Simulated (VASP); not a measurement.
# RbTl4Ag3 (R-3m) in VASP: single point with PBE+U

Aim: the single point of RbTl4Ag3 with PBE+U.

Everything below comes from runs of VASP 6.6.1. Logs are shortened: lines on timing, memory, paths and dates and some standing lists are left out, and cuts for length are marked.

## (1) The cell of the first run

The structure is trigonal, space group R-3m (No. 166). The conventional cell has a = 4.530 Å, b = 4.530 Å, c = 37.402 Å, α = 90.00°, β = 90.00°, γ = 120.00°. Within 4.7 Å of Rb (site symmetry -3m) lie 6 Ag at 3.55 Å and 6 Tl at 3.98 Å and 6 Rb at 4.53 Å. Within 3.5 Å of Tl (site symmetry 3m) lie 4 Ag at 2.68 to 3.23 Å and 3 Tl at 3.34 Å. Within 3.5 Å of Tl (site symmetry 3m) lie 4 Ag at 2.67 to 2.86 Å and 6 Tl at 3.34 to 3.49 Å. Within 3.6 Å of Ag (site symmetry 3m) lie 4 Tl at 2.67 to 2.68 Å and 3 Rb at 3.55 Å. Ag (site symmetry -3m) has 8 Tl at 2.86 to 3.23 Å within 3.8 Å.

## (2) Single point, PBE+U

INCAR

```
SYSTEM = RbTl4Ag3
ALGO = Normal
EDIFF = 1E-6
ENCUT = 630
GGA = PE
GGA_COMPAT = .FALSE.
ISIF = 2
ISMEAR = -1
LASPH = .TRUE.
LCHARG = .TRUE.
LDAU = .TRUE.
LDAUJ = 0 0 0
LDAUL = -1 -1 2
LDAUPRINT = 1
LDAUTYPE = 2
LDAUU = 0 0 4
LELF = .TRUE.
LMAXMIX = 4
LREAL = .FALSE.
LVHAR = .TRUE.
LWAVE = .FALSE.
NBANDS = 69
NELM = 200
PREC = Accurate
SIGMA = 0.0653
```

KPOINTS

```
k-points
0
G
  5 5 5
  0 0 0
```

POSCAR

```
RbTl4Ag3
1.0
    4.5304280000      0.0000000000      0.0000000000
   -2.2652140000      3.9234690000      0.0000000000
   -2.2652140000      1.3078230000     12.4673120000
Rb Tl Ag
1 4 3
Direct
    0.5000000000      0.5000000000      0.5000000000
    0.0864700000      0.9135300000      0.2594100000
    0.9135300000      0.0864700000      0.7405900000
    0.3024200000      0.6975800000      0.9072600000
    0.6975800000      0.3024200000      0.0927400000
    0.2310000000      0.7690000000      0.6930000000
    0.7690000000      0.2310000000      0.3070000000
    0.0000000000      0.0000000000      0.0000000000
```

Potentials or basis: VASP PAW PBE potentials, release 64 (Rb_sv, Tl_d, Ag_sv_GW).

Run with:

```bash
$ cat potpaw_PBE.64/Rb_sv/POTCAR potpaw_PBE.64/Tl_d/POTCAR potpaw_PBE.64/Ag_sv_GW/POTCAR > POTCAR
$ mpirun -np 1 vasp_std > vasp.out
```

OUTCAR:

```text
SYSTEM = RbTl4Ag3
   EDIFF = 1E-6
   ENCUT = 630
   GGA = PE
   ISIF = 2
   ISMEAR = -1
   LASPH = .TRUE.
   LREAL = .FALSE.
   NELM = 200
   PREC = Accurate

 ion  position               nearest neighbor table
   1  0.500  0.500  0.500-   6 3.55   7 3.55   6 3.55   7 3.55   6 3.55   7 3.55   3 3.98   2 3.98
                             3 3.98   2 3.98   2 3.98   3 3.98
   2  0.086  0.914  0.259-   7 2.68   7 2.68   7 2.68   8 3.23   5 3.34   5 3.34   5 3.34   1 3.98
                             1 3.98   1 3.98
   3  0.914  0.086  0.741-   6 2.68   6 2.68   6 2.68   8 3.23   4 3.34   4 3.34   4 3.34   1 3.98
                             1 3.98   1 3.98
   4  0.302  0.698  0.907-   6 2.67   8 2.86   8 2.86   8 2.86   3 3.34   3 3.34   3 3.34   5 3.49
                             5 3.49   5 3.49
   5  0.698  0.302  0.093-   7 2.67   8 2.86   8 2.86   8 2.86   2 3.34   2 3.34   2 3.34   4 3.49
                             4 3.49   4 3.49
   6  0.231  0.769  0.693-   4 2.67   3 2.68   3 2.68   3 2.68   1 3.55   1 3.55   1 3.55
   7  0.769  0.231  0.307-   5 2.67   2 2.68   2 2.68   2 2.68   1 3.55   1 3.55   1 3.55
   8  0.000  0.000  0.000-   4 2.86   5 2.86   5 2.86   4 2.86   5 2.86   4 2.86   2 3.23   3 3.23

  LATTYP: Found a trigonal (rhomboedric) cell.
 ALAT       =    12.7387390468
 COS(alpha) =     0.9367593769

  Lattice vectors:

 A1 = (   0.0000000000,  -2.6156460000,  12.4673120000)
 A2 = (   2.2652140000,   1.3078230000,  12.4673120000)
 A3 = (  -2.2652140000,   1.3078230000,  12.4673120000)

Analysis of symmetry for initial positions (statically):
=====================================================================
 Subroutine PRICEL returns:
 Original cell was already a primitive cell.

 Routine SETGRP: Setting up the symmetry group for a
 trigonal (rhombohedral) supercell.

 Subroutine GETGRP returns: Found 12 space group operations
 (whereof 12 operations were pure point group operations)
 out of a pool of 12 trial point group operations.

The static configuration has the point symmetry D_3d.

Analysis of symmetry for dynamics (positions and initial velocities):
=====================================================================
 Subroutine PRICEL returns:
 Original cell was already a primitive cell.

 Routine SETGRP: Setting up the symmetry group for a
 trigonal (rhombohedral) supercell.

 Subroutine GETGRP returns: Found 12 space group operations
 (whereof 12 operations were pure point group operations)
 out of a pool of 12 trial point group operations.

The dynamic configuration has the point symmetry D_3d.

 Subroutine INISYM returns: Found 12 space group operations
 (whereof 12 operations are pure point group operations),
 and found     1 'primitive' translations

----------------------------------------------------------------------------------------

                                     Primitive cell

  volume of cell :     221.6064

  direct lattice vectors                    reciprocal lattice vectors
     4.530428000  0.000000000  0.000000000     0.220729697  0.127438244  0.026736584
    -2.265214000  3.923469000  0.000000000     0.000000000  0.254876488 -0.026736584
    -2.265214000  1.307823000 12.467312000     0.000000000  0.000000000  0.080209752

  length of vectors
     4.530428000  4.530430825 12.738738712     0.256275145  0.256274987  0.080209752

  position of ions in fractional coordinates (direct lattice)
     0.500000000  0.500000000  0.500000000
     0.086470000  0.913530000  0.259410000
     0.913530000  0.086470000  0.740590000
     0.302420000  0.697580000  0.907260000
     0.697580000  0.302420000  0.092740000
     0.231000000  0.769000000  0.693000000
     0.769000000  0.231000000  0.307000000
     0.000000000  0.000000000  0.000000000

  ion indices of the primitive-cell ions
[... 61 lines left out ...]
   dimension x,y,z NGXF=    80 NGYF=   80 NGZF=  216
   ions per type =               1   4   3
   NGX,Y,Z   is equivalent  to a cutoff of  14.68, 14.68, 14.09 a.u.
   NGXF,Y,Z  is equivalent  to a cutoff of  29.36, 29.36, 28.19 a.u.
 SYSTEM =  RbTl4Ag3
   PREC   = accura    normal or accurate (medium, high low for compatibility)
   ISTART =      0    job   : 0-new  1-cont  2-samecut
   ICHARG =      2    charge: 1-file 2-atom 10-const
   ISPIN  =      1    spin polarized calculation?
   LNONCOLLINEAR =      F non collinear calculations
   LSORBIT =      F    spin-orbit coupling
   LASPH  =      T    aspherical Exc in radial PAW
   ENCUT  =  630.0 eV  46.30 Ry    6.80 a.u.   9.27  9.27 26.07*2*pi/ulx,y,z
   NELM   =    200;   NELMIN=  2; NELMDL= -5     # of ELM steps
   EDIFF  = 0.1E-05   stopping-criterion for ELM
   LREAL  =      F    real-space projection
   EDIFFG = 0.1E-04   stopping-criterion for IOM
   NSW    =      0    number of steps for IOM
   IBRION =     -1    ionic relax: 0-MD 1-quasi-New 2-CG
   NFREE  =      0    steps in history (QN), initial steepest desc. (CG)
   ISIF   =      2    stress and relaxation
   ISYM   =      2    0-nonsym 1-usesym 2-fastsym
   POTIM  = 0.5000    time-step for ionic-motion
   TEBEG  =    0.0;   TEEND  =   0.0 temperature during run
   PSTRESS=    0.0 pullay stress
   NELECT =     118.0000    total number of electrons
   NUPDOWN=      -1.0000    fix difference up-down
   EMIN   =  10.00;   EMAX   =-10.00  energy-range for DOS
   EFERMI =   0.00;   METHOD = LEGACY
   ISMEAR =    -1;   SIGMA  =   0.07  broadening in eV -4-tet -1-fermi 0-gaus
   EFERMI_NEDOS =   21; number of points for ismear=-14 and -15
   IALGO  =     38    algorithm
   IMIX   =      4    mixing-type and parameters
     AMIX     =   0.40;   BMIX     =  1.00
     AMIX_MAG =   1.60;   BMIX_MAG =  1.00
  volume/ion in A,a.u.               =      27.70       186.93
  Fermi-wavevector in a.u.,A,eV,Ry     =   1.326910  2.507496 23.955637  1.760690
  Thomas-Fermi vector in A             =   2.456261
   LORBIT       =      0    0 simple, 1 ext, 2 COOP (PROOUT), +10 PAW based schemes
 LDA+U is selected, type is set to LDAUTYPE =  2
   angular momentum for each species LDAUL =    -1   -1    2
   U (eV)           for each species LDAUU =   0.0  0.0  4.0
   J (eV)           for each species LDAUJ =   0.0  0.0  0.0
   GGA     = PE    functional components
   LHFCALC =     F    Hartree Fock is set to
   AEXX    =    0.0000 exact exchange contribution
   IVDW    =     0    specifies the selected vdW correction
   LEPSILON=     F    determine dielectric tensor
   LRPA    =     F    only Hartree local field effects (RPA)
 non-spin polarized calculation
  energy-cutoff  :      630.00
  volume of cell :      221.61
 maximum number of plane-waves:      7995
 NGX is ok and might be reduce to    40

atom =   6  type =  3  l = 2

 onsite density matrix

spin component  1
[... 83 lines left out ...]
  o =  0.8512  v = -0.7708  0.0000  0.0000 -0.6371  0.0000  0.0000  0.0000  0.0000  0.0000  0.0000      0.0000  0.0000  0.0000  0.0000  0.0000  0.0000  0.0000  0.0000  0.0000  0.0000
  o =  0.8512  v =  0.0000  0.0000  0.0000  0.0000  0.0000 -0.7708  0.0000  0.0000 -0.6371  0.0000      0.0000  0.0000  0.0000  0.0000  0.0000  0.0000  0.0000  0.0000  0.0000  0.0000
  o =  0.8512  v =  0.0000 -0.6370  0.0001 -0.0000 -0.7708  0.0000  0.0000  0.0000  0.0000  0.0000      0.0000  0.0000  0.0000  0.0000  0.0000  0.0000  0.0000  0.0000  0.0000  0.0000
  o =  0.8512  v =  0.0000  0.0000  0.0000  0.0000  0.0000  0.0000 -0.6370  0.0001 -0.0000 -0.7708      0.0000  0.0000  0.0000  0.0000  0.0000  0.0000  0.0000  0.0000  0.0000  0.0000
  o =  0.8607  v =  0.0000 -0.0001 -1.0000 -0.0000 -0.0000  0.0000  0.0000  0.0000  0.0000  0.0000      0.0000  0.0000  0.0000  0.0000  0.0000  0.0000  0.0000  0.0000  0.0000  0.0000
  o =  0.8607  v =  0.0000  0.0000  0.0000  0.0000  0.0000  0.0000 -0.0001 -1.0000 -0.0000 -0.0000      0.0000  0.0000  0.0000  0.0000  0.0000  0.0000  0.0000  0.0000  0.0000  0.0000
  o =  0.8688  v =  0.6371  0.0000  0.0000 -0.7708  0.0000  0.0000  0.0000  0.0000  0.0000  0.0000      0.0000  0.0000  0.0000  0.0000  0.0000  0.0000  0.0000  0.0000  0.0000  0.0000
  o =  0.8688  v =  0.0000  0.0000  0.0000  0.0000  0.0000  0.6371  0.0000  0.0000 -0.7708  0.0000      0.0000  0.0000  0.0000  0.0000  0.0000  0.0000  0.0000  0.0000  0.0000  0.0000
  o =  0.8688  v =  0.0000 -0.7708  0.0001  0.0000  0.6370  0.0000  0.0000  0.0000  0.0000  0.0000      0.0000  0.0000  0.0000  0.0000  0.0000  0.0000  0.0000  0.0000  0.0000  0.0000
  o =  0.8688  v =  0.0000  0.0000  0.0000  0.0000  0.0000  0.0000 -0.7708  0.0001  0.0000  0.6370      0.0000  0.0000  0.0000  0.0000  0.0000  0.0000  0.0000  0.0000  0.0000  0.0000

 number of electron     118.0000003 magnetization

 Free energy of the ion-electron system (eV)
  ---------------------------------------------------
  ext. energy  EPLUGINS =         0.00000000
  ---------------------------------------------------
  free energy    TOTEN  =        -2.30629254 eV

  energy without entropy =       -2.25401030  energy(sigma->0) =       -2.28015142

 E-fermi :   5.0875     XC(G=0):  -9.7602

 val. band max:        5.0596003437   @ k =  -0.4000   0.4000  -0.0000
 cond. band min:       5.1513141975   @ k =  -0.4000   0.2000   0.0000
 fundamental gap:      0.0917138538
 Fermi energy:         5.0874796336

 k-point     1 :       0.0000    0.0000    0.0000
  band No.  band energies     occupation
      1     -86.5672      2.00000
      2     -86.5672      2.00000
      3     -86.4165      2.00000
      4     -50.1095      2.00000
      5     -50.1095      2.00000
      6     -50.0920      2.00000
[... 1357 lines left out ...]
     68      10.0857      0.00000
     69      10.2622      0.00000

------------------------ aborting loop because EDIFF is reached ----------------------------------------

  FORCE on cell =-STRESS in cart. coord.  units (eV):
  Direction    XX          YY          ZZ          XY          YZ          ZX
  --------------------------------------------------------------------------------------
  -------------------------------------------------------------------------------------
  Total       12.0506297     12.0506497      8.6899436      0.0000000     -0.0000000      0.0000000
  in kB       87.1240460     87.1241909     62.8268454      0.0000000     -0.0000000      0.0000000
  external PRESSURE =      79.0250274 kB  Pullay stress =       0.0000000 kB

 VOLUME and BASIS-vectors are now :
 -----------------------------------------------------------------------------
  energy-cutoff  :      630.00
  volume of cell :      221.61
      direct lattice vectors                 reciprocal lattice vectors
     4.530428000  0.000000000  0.000000000     0.220729697  0.127438244  0.026736584
    -2.265214000  3.923469000  0.000000000     0.000000000  0.254876488 -0.026736584
    -2.265214000  1.307823000 12.467312000     0.000000000  0.000000000  0.080209752

 POSITION                                       TOTAL-FORCE (eV/Angst)
 -----------------------------------------------------------------------------------
      0.00000      2.61565      6.23366         0.000000     -0.000000      0.000000
     -2.26521      3.92347      3.23415        -0.000000      0.000000     -0.449931
      2.26521      1.30782      9.23317         0.000000     -0.000000      0.449931
     -2.26521      3.92347     11.31109        -0.000000      0.000000      0.777613
      2.26521      1.30782      1.15622         0.000000     -0.000000     -0.777613
     -2.26521      3.92347      8.63985        -0.000000     -0.000000     -1.334158
      2.26521      1.30782      3.82746         0.000000      0.000000      1.334158
      0.00000      0.00000      0.00000         0.000000      0.000000      0.000000
 -----------------------------------------------------------------------------------
    total drift:                                0.000000     -0.000000     -0.000000

  FREE ENERGIE OF THE ION-ELECTRON SYSTEM (eV)
  ---------------------------------------------------
  free  energy   TOTEN  =        -2.3062925379 eV

  energy  without entropy=       -2.2540102959  energy(sigma->0) =       -2.28015142
```

It took 6.4 min on 1 thread of AMD EPYC 9R45 (Zen 5), shared host; peak memory 0.62 GiB.

Results:

```yaml
Free_energy: -2.3063 eV
Pressure: 7.9 GPa
Largest_force: 1.334 eV/Å
Band_gap_on_the_k_mesh: zero (bands 59 and 60 overlap by 2.75 eV)
```

Forces on the atoms (eV/Å):
```
Rb   0.000  0.000  0.000
Tl   0.000  0.000 -0.450
Tl   0.000  0.000  0.450
Tl   0.000  0.000  0.778
Tl   0.000  0.000 -0.778
Ag   0.000  0.000 -1.334
Ag   0.000  0.000  1.334
Ag   0.000  0.000  0.000
```

Stress tensor (GPa, compression positive):
```
8.71 0.00 0.00
0.00 8.71 0.00
0.00 0.00 6.28
```

Eigenvalues of the final occupation matrices:
```csv
site,spin,trace,eigenvalues
site 6 d,1,4.31,0.86 0.86 0.86 0.87 0.87
site 6 d,2,4.31,0.86 0.86 0.86 0.87 0.87
site 7 d,1,4.31,0.86 0.86 0.86 0.87 0.87
site 7 d,2,4.31,0.86 0.86 0.86 0.87 0.87
site 8 d,1,4.30,0.85 0.85 0.86 0.87 0.87
site 8 d,2,4.30,0.85 0.85 0.86 0.87 0.87
```

Caveat: the cell stands under pressure; spin-orbit coupling is left out, which moves the levels of the heavy elements; U without spin polarisation on a metal has little footing; the U is typed as a test and isn't derived for this compound; forces of over 1 eV/Å act on the atoms, so gaps and moduli don't describe the material at rest.

The gap in the log of VASP goes by the Fermi energy; the results here count the filled bands.